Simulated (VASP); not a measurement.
Runs of VASP 6.6.1 on Eu. The structure is that of space group Im-3m (No. 229), or close to it. The cells are those of the table. 

```tsv
task	cell	k mesh	gap on the mesh (eV)	pressure (GPa)
relaxation of cell and atoms	relaxed to 25 GPa from a = 2.635 Å, angles 109.5°, 1 atom	18 × 18 × 18	none	25.0
single point	a = 2.706 Å, angles 109.5°, 1 atom	14 × 14 × 14	none	14.1
single point	a = 3.989 Å, angles 109.5°, 1 atom	6 × 6 × 6	none	-6.0
single point	a = 2.744 Å, angles 109.5°, 1 atom	18 × 18 × 18	none	(a)
relaxation of cell and atoms	relaxed to 18.75 GPa from a = 2.666 Å, angles 109.5°, 1 atom	18 × 18 × 18	none	18.7
single point	a = 2.635 Å, angles 109.5°, 1 atom	18 × 18 × 18	none	27.2
single point	a = 2.704 Å, angles 109.5°, 1 atom	18 × 18 × 18	none	14.1
```

Alike in all rows: level PBEsol; potentials or basis VASP PAW PBE potentials, release 64 (Eu); no spin polarisation; cutoff (eV) 600; smearing gaussian 0.1 eV.

Question: Estimate the missing entries.

Answer: (a) 8.8.

Caveats: the PAW data sets were made with another functional, which shifts forces and pressure a little; spin-orbit coupling is left out, which moves the levels of the heavy elements; semilocal functionals describe open f shells poorly, which spoils levels, moments and volumes; the cell stands under pressure (at least some runs); the cell is relaxed towards a set pressure, so the run minimises the enthalpy, not the energy (at least some runs); the cell stands under tension (at least some runs).

A k mesh can miss the band edges, and the runs leave out spin-orbit coupling on Eu.

A gap of «none» marks levels without a gap at the run's occupations.

Wall times: PBEsol single point (5 runs), 20 s to 1.8 min each; PBEsol cell relaxation (2 runs), 3 to 7.7 min each. They ran on one MPI rank of Intel Xeon (Emerald Rapids) or Intel Xeon 8481C. Launch command: `mpirun -np 1 vasp_std > vasp.out`. This isn't a like-for-like benchmark. The hosts were shared, so the times are rough.
